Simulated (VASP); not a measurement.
# SiSe3 (R-3c) in VASP: single point with PBE

Aim: the single point of SiSe3 with PBE.

Program: VASP 6.6.1. These are calculated values, not measurements. Logs are shortened: lines on timing, memory, paths and dates and some standing lists are left out, and cuts for length are marked.

### Step 1. The cell of the first run

Symmetry: R-3c, No. 167, trigonal system. Conventional cell: a = 6.541 Å, b = 6.541 Å, c = 16.511 Å, α = 90.00°, β = 90.00°, γ = 120.00°. Within 3.1 Å of Si (site symmetry -3) lie 6 Se at 2.38 Å. Within 3.1 Å of Se (site symmetry 2) lie 2 Si at 2.38 Å.

### Step 2. Single point, PBE

The input, INCAR:

```
PREC = Accurate
ENCUT = 500
EDIFF = 1E-6
ISMEAR = 0
SIGMA = 0.1
LREAL = F
LASPH = T
NELM = 120
ALGO = Normal
ISIF = 2
LWAVE = F
LCHARG = F
GGA = PE
NBANDS = 32
GGA_COMPAT = F
```

The input, KPOINTS:

```
regular mesh
0
Gamma
  3 3 3
```

The input, POSCAR:

```
SiSe3
1.0
    3.2704419984      1.8881905680      5.5037739581
   -3.2704419984      1.8881905680      5.5037739581
    0.0000000000     -3.7763811362      5.5037739581
Si Se
2 6
Direct
    0.5000000000      0.5000000000      0.5000000000
    0.0000000000      0.0000000000      0.0000000000
    0.1775000000      0.3225000000      0.7500000000
    0.7500000000      0.1775000000      0.3225000000
    0.3225000000      0.7500000000      0.1775000000
    0.8225000000      0.6775000000      0.2500000000
    0.2500000000      0.8225000000      0.6775000000
    0.6775000000      0.2500000000      0.8225000000
```

Potentials or basis: VASP PAW PBE potentials, release 64 (Si, Se).

Run with:

```console
$ cat potpaw_PBE.64/Si/POTCAR potpaw_PBE.64/Se/POTCAR > POTCAR
$ mpirun -np 1 vasp_std > vasp.out
```

OUTCAR:

```text
PREC = Accurate
   ENCUT = 500
   EDIFF = 1E-6
   ISMEAR = 0
   LREAL = F
   LASPH = T
   NELM = 120
   ISIF = 2
   GGA = PE

 ion  position               nearest neighbor table
   1  0.500  0.500  0.500-   3 2.38   6 2.38   5 2.38   8 2.38   7 2.38   4 2.38
   2  0.000  0.000  0.000-   3 2.38   6 2.38   4 2.38   7 2.38   5 2.38   8 2.38
   3  0.178  0.322  0.750-   1 2.38   2 2.38
   4  0.750  0.178  0.322-   2 2.38   1 2.38
   5  0.322  0.750  0.178-   1 2.38   2 2.38
   6  0.822  0.678  0.250-   1 2.38   2 2.38
   7  0.250  0.822  0.678-   2 2.38   1 2.38
   8  0.678  0.250  0.822-   1 2.38   2 2.38

  LATTYP: Found a trigonal (rhomboedric) cell.
 ALAT       =     6.6747720761
 COS(alpha) =     0.5198576460

  Lattice vectors:

 A1 = (   3.2704419984,   1.8881905680,   5.5037739581)
 A2 = (  -3.2704419984,   1.8881905680,   5.5037739581)
 A3 = (   0.0000000000,  -3.7763811362,   5.5037739581)

Analysis of symmetry for initial positions (statically):
=====================================================================
 Subroutine PRICEL returns:
 Original cell was already a primitive cell.

 Routine SETGRP: Setting up the symmetry group for a
 trigonal (rhombohedral) supercell.

 Subroutine GETGRP returns: Found 12 space group operations
 (whereof  6 operations were pure point group operations)
 out of a pool of 12 trial point group operations.

The static configuration has the point symmetry S_6 .
 The point group associated with its full space group is D_3d.

Analysis of symmetry for dynamics (positions and initial velocities):
=====================================================================
 Subroutine PRICEL returns:
 Original cell was already a primitive cell.

 Routine SETGRP: Setting up the symmetry group for a
 trigonal (rhombohedral) supercell.

 Subroutine GETGRP returns: Found 12 space group operations
 (whereof  6 operations were pure point group operations)
 out of a pool of 12 trial point group operations.

The dynamic configuration has the point symmetry S_6 .
 The point group associated with its full space group is D_3d.

 Subroutine INISYM returns: Found 12 space group operations
 (whereof  6 operations are pure point group operations),
 and found     1 'primitive' translations

----------------------------------------------------------------------------------------

[... 90 lines left out ...]
   NFREE  =      0    steps in history (QN), initial steepest desc. (CG)
   ISIF   =      2    stress and relaxation
   ISYM   =      2    0-nonsym 1-usesym 2-fastsym
   POTIM  = 0.5000    time-step for ionic-motion
   TEBEG  =    0.0;   TEEND  =   0.0 temperature during run
   PSTRESS=    0.0 pullay stress
   NELECT =      44.0000    total number of electrons
   NUPDOWN=      -1.0000    fix difference up-down
   EMIN   =  10.00;   EMAX   =-10.00  energy-range for DOS
   EFERMI =   0.00;   METHOD = LEGACY
   ISMEAR =     0;   SIGMA  =   0.10  broadening in eV -4-tet -1-fermi 0-gaus
   EFERMI_NEDOS =   21; number of points for ismear=-14 and -15
   IALGO  =     38    algorithm
   IMIX   =      4    mixing-type and parameters
     AMIX     =   0.40;   BMIX     =  1.00
     AMIX_MAG =   1.60;   BMIX_MAG =  1.00
  volume/ion in A,a.u.               =      25.49       172.02
  Fermi-wavevector in a.u.,A,eV,Ry     =   0.981908  1.855538 13.117980  0.964144
  Thomas-Fermi vector in A             =   2.112951
   LORBIT       =      0    0 simple, 1 ext, 2 COOP (PROOUT), +10 PAW based schemes
   GGA     = PE    functional components
   LHFCALC =     F    Hartree Fock is set to
   AEXX    =    0.0000 exact exchange contribution
   IVDW    =     0    specifies the selected vdW correction
   LEPSILON=     F    determine dielectric tensor
   LRPA    =     F    only Hartree local field effects (RPA)
 non-spin polarized calculation
 Gauss-broadening in eV      SIGMA  =   0.10
  energy-cutoff  :      500.00
  volume of cell :      203.92
 maximum number of plane-waves:      5202
 NGX is ok and might be reduce to    50
   NGX = 25   NGY = 25   NGZ = 25

 number of electron      43.9999999 magnetization

 Free energy of the ion-electron system (eV)
  ---------------------------------------------------
  ext. energy  EPLUGINS =         0.00000000
  ---------------------------------------------------
  free energy    TOTEN  =       -28.95195402 eV

  energy without entropy =      -28.90558572  energy(sigma->0) =      -28.92876987

 E-fermi :   2.7299     XC(G=0):  -8.8260

 val. band max:        2.7186878892   @ k =  -0.3333   0.3333   0.0000
 cond. band min:       2.7722336720   @ k =  -0.3333   0.3333   0.3333
 fundamental gap:      0.0535457828
 Fermi energy:         2.7298903076

 k-point     1 :       0.0000    0.0000    0.0000
  band No.  band energies     occupation
      1     -12.2419      2.00000
      2     -10.0417      2.00000
      3     -10.0234      2.00000
      4     -10.0234      2.00000
      5      -9.1162      2.00000
      6      -9.1162      2.00000
[... 199 lines left out ...]
     31       9.4088      0.00000
     32       9.7288      0.00000

------------------------ aborting loop because EDIFF is reached ----------------------------------------

  FORCE on cell =-STRESS in cart. coord.  units (eV):
  Direction    XX          YY          ZZ          XY          YZ          ZX
  --------------------------------------------------------------------------------------
  -------------------------------------------------------------------------------------
  Total        4.2572423      4.2572423      2.9464184      0.0000000     -0.0000000     -0.0000000
  in kB       33.4483608     33.4483608     23.1494610      0.0000000     -0.0000000     -0.0000000
  external PRESSURE =      30.0153942 kB  Pullay stress =       0.0000000 kB

 VOLUME and BASIS-vectors are now :
 -----------------------------------------------------------------------------
  energy-cutoff  :      500.00
  volume of cell :      203.92
      direct lattice vectors                 reciprocal lattice vectors
     3.270441998  1.888190568  5.503773958     0.152884534  0.088267927  0.060564503
    -3.270441998  1.888190568  5.503773958    -0.152884534  0.088267927  0.060564503
     0.000000000 -3.776381136  5.503773958     0.000000000 -0.176535853  0.060564503

 POSITION                                       TOTAL-FORCE (eV/Angst)
 -----------------------------------------------------------------------------------
      0.00000     -0.00000      8.25566        -0.000000     -0.000000     -0.000000
      0.00000      0.00000      0.00000        -0.000000     -0.000000     -0.000000
     -0.47421     -1.88819      6.87972        -0.515400     -0.000000      0.000000
      1.87233      0.53341      6.87972         0.257700     -0.446350     -0.000000
     -1.39811      1.35478      6.87972         0.257700      0.446350     -0.000000
      0.47421      1.88819      9.63160         0.515400     -0.000000     -0.000000
     -1.87233     -0.53341      9.63160        -0.257700      0.446350     -0.000000
      1.39811     -1.35478      9.63160        -0.257700     -0.446350     -0.000000
 -----------------------------------------------------------------------------------
    total drift:                               -0.000000     -0.000000     -0.000000

  FREE ENERGIE OF THE ION-ELECTRON SYSTEM (eV)
  ---------------------------------------------------
  free  energy   TOTEN  =       -28.9519540225 eV

  energy  without entropy=      -28.9055857217  energy(sigma->0) =      -28.92876987
```

stdout:

```text
POSCAR found type information on POSCAR SiSe
 POSCAR found :  2 types and       8 ions
 scaLAPACK will be used
 LDA part: xc-table for (Slater+PW92), standard interpolation
 POSCAR, INCAR and KPOINTS ok, starting setup
 FFT: planning ... GRIDC
 FFT: planning ... GRID_SOFT
 FFT: planning ... GRID
 WAVECAR not read
 entering main loop
```

Wall time 53 s (1 thread of Intel Xeon (Emerald Rapids), shared host); peak memory 0.34 GiB.

Results:

```yaml
Free_energy: -28.9520 eV
Pressure: 3.0 GPa
Largest_force: 0.515 eV/Å
Band_gap_on_the_k_mesh: zero (bands 22 and 23 overlap by 0.27 eV)
```

Forces on the atoms (eV/Å):
```
Si   0.000  0.000  0.000
Si   0.000  0.000  0.000
Se  -0.515  0.000  0.000
Se   0.258 -0.446  0.000
Se   0.258  0.446  0.000
Se   0.515  0.000  0.000
Se  -0.258  0.446  0.000
Se  -0.258 -0.446  0.000
```

Stress tensor (GPa, compression positive):
```
3.34 0.00 0.00
0.00 3.34 0.00
0.00 0.00 2.31
```

Caveat: the k points lie up to 0.39 Å⁻¹ apart.

The gap in the log of VASP goes by the Fermi energy; the results here count the filled bands.